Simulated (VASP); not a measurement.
# Si6CO16 (a cell with a defect) in VASP: single point with PBE

Aim: the single point of Si6CO16 (a cell with a defect) with PBE.

Everything below comes from runs of VASP 6.6.1. Logs are shortened: lines on timing, memory, paths and dates and some standing lists are left out, and cuts for length are marked.

### Step 1. The cell of the first run

The cell holds a defect, 23 atoms: a = 5.877 Å, b = 5.877 Å, c = 5.320 Å, α = 90.00°, β = 90.00°, γ = 90.00°.

### Step 2. Single point, PBE

Input file INCAR:

```
SYSTEM = Si6CO16
ALGO = Normal
EDIFF = 1E-6
ENCUT = 520
GGA = PE
GGA_COMPAT = .False.
ISIF = 2
ISMEAR = -1
LASPH = .True.
LCHARG = .True.
LELF = .True.
LREAL = .False.
LVHAR = .True.
LWAVE = .False.
NBANDS = 79
NELM = 120
PREC = Accurate
SIGMA = 0.02
```

Input file KPOINTS:

```
k-points
0
Gamma
  2 2 3
  0 0 0
```

Input file POSCAR:

```
Si6CO16
1.0
   -4.1560000000     -4.1560000000      0.0000000000
    4.1560000000     -4.1560000000      0.0000000000
    0.0000000000      0.0000000000      5.3202000000
Si C O
6 1 16
Direct
    0.5000000000      0.5000000000     -0.0046399104
    0.5000000000      0.5000000000      0.5046399104
    0.0000000000      0.0000000000      0.0029563138
    0.5000000000      0.0000000000      0.2500000000
    0.0000000000      0.0000000000      0.4970436862
    0.5000000000      0.0000000000      0.7500000000
    0.0000000000      0.5000000000      0.7500000000
    0.1800226184      0.5000000000     -0.0463973080
    0.0000000000      0.1901571837      0.2500000000
    0.8199773816      0.5000000000     -0.0463973080
    0.0000000000      0.8098428163      0.2500000000
    0.1800226184      0.5000000000      0.5463973080
    0.0000000000      0.1861078145      0.7500000000
    0.8199773816      0.5000000000      0.5463973080
    0.0000000000      0.8138921855      0.7500000000
    0.6924597784      0.0000000000      0.0011210802
    0.5000000000      0.6892421632      0.2500000000
    0.3075402216      0.0000000000      0.0011210802
    0.5000000000      0.3107578368      0.2500000000
    0.6924597784      0.0000000000      0.4988789198
    0.5000000000      0.6978915838      0.7500000000
    0.3075402216      0.0000000000      0.4988789198
    0.5000000000      0.3021084162      0.7500000000
```

Potentials or basis: VASP PAW PBE potentials, release 64 (Si, C, O).

Run with:

```console
cat potpaw_PBE.64/Si/POTCAR potpaw_PBE.64/C/POTCAR potpaw_PBE.64/O/POTCAR > POTCAR
mpirun -np 1 vasp_std > vasp.out
```

OUTCAR:

```text
SYSTEM = Si6CO16
   EDIFF = 1E-6
   ENCUT = 520
   GGA = PE
   ISIF = 2
   ISMEAR = -1
   LASPH = .True.
   LREAL = .False.
   NELM = 120
   PREC = Accurate

 ion  position               nearest neighbor table
   1  0.500  0.500  0.995-  21 1.75  23 1.75  17 1.75  19 1.75   8 1.89  10 1.89   2 2.61   2 2.71

   2  0.500  0.500  0.505-  21 1.75  23 1.75  17 1.75  19 1.75  12 1.89  14 1.89   1 2.61   1 2.71

   3  0.000  0.000  0.003-   9 1.73  11 1.73  13 1.73  15 1.73  16 1.81  18 1.81   5 2.63   5 2.69

   4  0.500  0.000  0.250-  16 1.74  18 1.74  20 1.74  22 1.74  17 1.83  19 1.83   6 2.66   6 2.66

   5  0.000  0.000  0.497-   9 1.73  11 1.73  13 1.73  15 1.73  20 1.81  22 1.81   3 2.63   3 2.69

   6  0.500  0.000  0.750-  16 1.75  18 1.75  20 1.75  22 1.75  21 1.78  23 1.78   4 2.66   4 2.66

   7  0.000  0.500  0.750-   8 1.51  10 1.51  12 1.51  14 1.51  13 1.84  15 1.84
   8  0.180  0.500  0.954-   7 1.51   1 1.89
   9  0.000  0.190  0.250-   3 1.73   5 1.73
  10  0.820  0.500  0.954-   7 1.51   1 1.89
  11  0.000  0.810  0.250-   3 1.73   5 1.73
  12  0.180  0.500  0.546-   7 1.51   2 1.89
  13  0.000  0.186  0.750-   3 1.73   5 1.73   7 1.84
  14  0.820  0.500  0.546-   7 1.51   2 1.89
  15  0.000  0.814  0.750-   3 1.73   5 1.73   7 1.84
  16  0.692  0.000  0.001-   4 1.74   6 1.75   3 1.81
  17  0.500  0.689  0.250-   1 1.75   2 1.75   4 1.83
  18  0.308  0.000  0.001-   4 1.74   6 1.75   3 1.81
  19  0.500  0.311  0.250-   1 1.75   2 1.75   4 1.83
  20  0.692  0.000  0.499-   4 1.74   6 1.75   5 1.81
  21  0.500  0.698  0.750-   1 1.75   2 1.75   6 1.78
  22  0.308  0.000  0.499-   4 1.74   6 1.75   5 1.81
  23  0.500  0.302  0.750-   1 1.75   2 1.75   6 1.78

  LATTYP: Found a simple tetragonal cell.
 ALAT       =     5.8774715652
 C/A-ratio  =     0.9051851533

  Lattice vectors:

 A1 = (  -4.1560000000,  -4.1560000000,   0.0000000000)
 A2 = (   4.1560000000,  -4.1560000000,   0.0000000000)
 A3 = (   0.0000000000,   0.0000000000,   5.3202000000)

Analysis of symmetry for initial positions (statically):
=====================================================================
 Subroutine PRICEL returns:
 Original cell was already a primitive cell.

 Routine SETGRP: Setting up the symmetry group for a
 simple tetragonal supercell.

 Subroutine GETGRP returns: Found  8 space group operations
 (whereof  4 operations were pure point group operations)
 out of a pool of 16 trial point group operations.

The static configuration has the point symmetry C_2v.
 The point group associated with its full space group is D_2h.

Analysis of symmetry for dynamics (positions and initial velocities):
=====================================================================
 Subroutine PRICEL returns:
 Original cell was already a primitive cell.

 Routine SETGRP: Setting up the symmetry group for a
 simple tetragonal supercell.

 Subroutine GETGRP returns: Found  8 space group operations
 (whereof  4 operations were pure point group operations)
 out of a pool of 16 trial point group operations.

The dynamic configuration has the point symmetry C_2v.
 The point group associated with its full space group is D_2h.

 Subroutine INISYM returns: Found  8 space group operations
 (whereof  4 operations are pure point group operations),
 and found     1 'primitive' translations

----------------------------------------------------------------------------------------

                                     Primitive cell

  volume of cell :     183.7846

  direct lattice vectors                    reciprocal lattice vectors
    -4.156000000 -4.156000000  0.000000000    -0.120307988 -0.120307988  0.000000000
     4.156000000 -4.156000000  0.000000000     0.120307988 -0.120307988  0.000000000
     0.000000000  0.000000000  5.320200000     0.000000000  0.000000000  0.187962859

  length of vectors
     5.877471565  5.877471565  5.320200000     0.170141189  0.170141189  0.187962859

  position of ions in fractional coordinates (direct lattice)
     0.500000000  0.500000000  0.995360090
     0.500000000  0.500000000  0.504639910
     0.000000000  0.000000000  0.002956314
     0.500000000  0.000000000  0.250000000
     0.000000000  0.000000000  0.497043686
     0.500000000  0.000000000  0.750000000
[... 15 lines left out ...]
     0.307540222  0.000000000  0.498878920
     0.500000000  0.302108416  0.750000000

  ion indices of the primitive-cell ions
   primitive index   ion index
                 1           1
                 2           2
                 3           3
                 4           4
                 5           5
                 6           6
[... 15 lines left out ...]
                22          22
                23          23

----------------------------------------------------------------------------------------

 KPOINTS: k-points

Automatic generation of k-mesh.
 Grid dimensions read from file:
 generate k-points for:    2    2    3

 Generating k-lattice:

  Cartesian coordinates                     Fractional coordinates (reciprocal lattice)
    -0.060153994 -0.060153994  0.000000000     0.500000000  0.000000000  0.000000000
     0.060153994 -0.060153994  0.000000000     0.000000000  0.500000000  0.000000000
     0.000000000  0.000000000  0.062654286     0.000000000  0.000000000  0.333333333

  Length of vectors
     0.085070594  0.085070594  0.062654286

  Shift w.r.t. Gamma in fractional coordinates (k-lattice)
     0.000000000  0.000000000  0.000000000

 Subroutine IBZKPT returns following result:
 ===========================================

 Found      8 irreducible k-points:

 Following reciprocal coordinates:
            Coordinates               Weight
  0.000000  0.000000  0.000000      1.000000
  0.500000  0.000000  0.000000      1.000000
  0.000000  0.500000  0.000000      1.000000
  0.500000  0.500000  0.000000      1.000000
  0.000000  0.000000  0.333333      2.000000
  0.500000  0.000000  0.333333      2.000000
  0.000000  0.500000  0.333333      2.000000
  0.500000  0.500000  0.333333      2.000000
   k-points           NKPTS =      8   k-points in BZ     NKDIM =      8   number of bands    NBANDS=     79
   number of dos      NEDOS =    301   number of ions     NIONS =     23
   total plane-waves  NPLWV =  92160
   dimension x,y,z NGX =    48 NGY =   48 NGZ =   40
   dimension x,y,z NGXF=    96 NGYF=   96 NGZF=   80
   ions per type =               6   1  16
   NGX,Y,Z   is equivalent  to a cutoff of  13.58, 13.58, 12.50 a.u.
   NGXF,Y,Z  is equivalent  to a cutoff of  27.15, 27.15, 25.00 a.u.
 SYSTEM =  Si6CO16
   PREC   = accura    normal or accurate (medium, high low for compatibility)
   ISTART =      0    job   : 0-new  1-cont  2-samecut
   ICHARG =      2    charge: 1-file 2-atom 10-const
   ISPIN  =      1    spin polarized calculation?
   LNONCOLLINEAR =      F non collinear calculations
   LSORBIT =      F    spin-orbit coupling
   LASPH  =      T    aspherical Exc in radial PAW
   ENCUT  =  520.0 eV  38.22 Ry    6.18 a.u.  10.93 10.93  9.89*2*pi/ulx,y,z
   NELM   =    120;   NELMIN=  2; NELMDL= -5     # of ELM steps
   EDIFF  = 0.1E-05   stopping-criterion for ELM
   LREAL  =      F    real-space projection
   EDIFFG = 0.1E-04   stopping-criterion for IOM
   NSW    =      0    number of steps for IOM
   IBRION =     -1    ionic relax: 0-MD 1-quasi-New 2-CG
   NFREE  =      0    steps in history (QN), initial steepest desc. (CG)
   ISIF   =      2    stress and relaxation
   ISYM   =      2    0-nonsym 1-usesym 2-fastsym
   POTIM  = 0.5000    time-step for ionic-motion
   TEBEG  =    0.0;   TEEND  =   0.0 temperature during run
   PSTRESS=    0.0 pullay stress
   NELECT =     124.0000    total number of electrons
   NUPDOWN=      -1.0000    fix difference up-down
   EMIN   =  10.00;   EMAX   =-10.00  energy-range for DOS
   EFERMI =   0.00;   METHOD = LEGACY
   ISMEAR =    -1;   SIGMA  =   0.02  broadening in eV -4-tet -1-fermi 0-gaus
   EFERMI_NEDOS =   21; number of points for ismear=-14 and -15
   IALGO  =     38    algorithm
   IMIX   =      4    mixing-type and parameters
     AMIX     =   0.40;   BMIX     =  1.00
     AMIX_MAG =   1.60;   BMIX_MAG =  1.00
  volume/ion in A,a.u.               =       7.99        53.92
  Fermi-wavevector in a.u.,A,eV,Ry     =   1.435861  2.713384 28.051086  2.061697
  Thomas-Fermi vector in A             =   2.555113
   LORBIT       =      0    0 simple, 1 ext, 2 COOP (PROOUT), +10 PAW based schemes
   GGA     = PE    functional components
[... 5 lines left out ...]
 non-spin polarized calculation
  energy-cutoff  :      520.00
  volume of cell :      183.78
 maximum number of plane-waves:      4996
 NGX is ok and might be reduce to    48

 number of electron     123.9999929 magnetization

 Free energy of the ion-electron system (eV)
  ---------------------------------------------------
  ext. energy  EPLUGINS =         0.00000000
  ---------------------------------------------------
  free energy    TOTEN  =      -158.86258001 eV

  energy without entropy =     -158.84518478  energy(sigma->0) =     -158.85388240

 E-fermi :   6.2862     XC(G=0): -11.9348

 val. band max:        6.2850474077   @ k =   0.0000   0.0000   0.0000
 cond. band min:       6.3011395241   @ k =   0.5000   0.5000   0.3333
 fundamental gap:      0.0160921163
 Fermi energy:         6.2862433473

 k-point     1 :       0.0000    0.0000    0.0000
  band No.  band energies     occupation
      1     -16.1680      2.00000
      2     -14.7487      2.00000
      3     -14.2979      2.00000
      4     -13.6625      2.00000
      5     -13.3823      2.00000
      6     -13.1220      2.00000
[... 66 lines left out ...]
     73      15.5274      0.00000
     74      16.2580      0.00000

 k-point     2 :       0.5000    0.0000    0.0000
  band No.  band energies     occupation
      1     -15.7500      2.00000
      2     -15.3465      2.00000
      3     -13.9282      2.00000
      4     -13.8910      2.00000
      5     -13.6910      2.00000
      6     -13.2847      2.00000
[... 454 lines left out ...]
 k-point     8 :       0.5000    0.5000    0.3333
  band No.  band energies     occupation
      1     -15.0009      2.00000
      2     -14.8628      2.00000
      3     -14.7802      2.00000
      4     -14.1542      2.00000
      5     -14.0774      2.00000
      6     -13.9507      2.00000
[... 66 lines left out ...]
     73      16.5187      0.00000
     74      16.6730      0.00000
 [bands above 74 left out]

------------------------ aborting loop because EDIFF is reached ----------------------------------------

  FORCE on cell =-STRESS in cart. coord.  units (eV):
  Direction    XX          YY          ZZ          XY          YZ          ZX
  --------------------------------------------------------------------------------------
  -------------------------------------------------------------------------------------
  Total       13.6812380     13.6812380      8.8194179     -5.9677140      0.0000000      0.0000000
  in kB      119.2688272    119.2688272     76.8849741    -52.0246961      0.0000000      0.0000000
  external PRESSURE =     105.1408762 kB  Pullay stress =       0.0000000 kB

 VOLUME and BASIS-vectors are now :
 -----------------------------------------------------------------------------
  energy-cutoff  :      520.00
  volume of cell :      183.78
      direct lattice vectors                 reciprocal lattice vectors
    -4.156000000 -4.156000000  0.000000000    -0.120307988 -0.120307988  0.000000000
     4.156000000 -4.156000000  0.000000000     0.120307988 -0.120307988  0.000000000
     0.000000000  0.000000000  5.320200000     0.000000000  0.000000000  0.187962859

 POSITION                                       TOTAL-FORCE (eV/Angst)
 -----------------------------------------------------------------------------------
      0.00000     -4.15600      5.29551         0.000000      0.000000      0.043391
      0.00000     -4.15600      2.68479         0.000000      0.000000     -0.043391
      0.00000      0.00000      0.01573         0.000000      0.000000     -0.018487
     -2.07800     -2.07800      1.33005         0.000000      0.000000      0.000000
      0.00000      0.00000      2.64437        -0.000000      0.000000      0.018487
     -2.07800     -2.07800      3.99015         0.000000      0.000000      0.000000
[... 15 lines left out ...]
     -1.27814     -1.27814      2.65414         0.015117      0.015117     -0.002980
     -0.82244     -3.33356      3.99015        -0.040008      0.040008      0.000000
 -----------------------------------------------------------------------------------
    total drift:                                0.000000     -0.000000      0.000000

  FREE ENERGIE OF THE ION-ELECTRON SYSTEM (eV)
  ---------------------------------------------------
  free  energy   TOTEN  =      -158.8625800135 eV

  energy  without entropy=     -158.8451847824  energy(sigma->0) =     -158.85388240
```

Wall time 2.4 min (1 thread of Intel Xeon 8481C, shared host); peak memory 0.33 GiB.

What came out:

* Free energy: -158.8626 eV
* Pressure: 10.5 GPa
* Largest force: 0.075 eV/Å
* Band gap on the k mesh: zero (bands 62 and 63 overlap by 0.31 eV)

Forces on the atoms (eV/Å):
```
Si   0.000  0.000  0.043
Si   0.000  0.000 -0.043
Si   0.000  0.000 -0.018
Si   0.000  0.000  0.000
Si   0.000  0.000  0.018
Si   0.000  0.000  0.000
C    0.000  0.000  0.000
O   -0.029 -0.029  0.063
O    0.025 -0.025  0.000
O    0.029  0.029  0.063
O   -0.025  0.025  0.000
O   -0.029 -0.029 -0.063
O    0.040 -0.040  0.000
O    0.029  0.029 -0.063
O   -0.040  0.040  0.000
O   -0.015 -0.015  0.003
O    0.000  0.000  0.000
O    0.015  0.015  0.003
O    0.000  0.000  0.000
O   -0.015 -0.015 -0.003
O    0.040 -0.040  0.000
O    0.015  0.015 -0.003
O   -0.040  0.040  0.000
```

Stress tensor (GPa, compression positive):
```
11.93 -5.20  0.00
-5.20 11.93  0.00
 0.00  0.00  7.69
```

Levels at points of the mesh, in eV from the Fermi level:
```csv
k point,band 60,band 61,band 62,band 63,band 64,band 65
"(0.00, 0.00, 0.00)",-0.64,0.00,0.09,0.22,0.50,4.38
"(0.50, 0.00, 0.00)",-0.68,-0.66,-0.06,0.26,0.31,5.59
"(0.00, 0.50, 0.00)",-0.40,-0.39,-0.12,-0.10,0.09,4.74
"(0.50, 0.50, 0.00)",-0.70,-0.41,-0.30,-0.22,0.34,4.97
```

Caveat: the k points lie up to 0.53 Å⁻¹ apart.
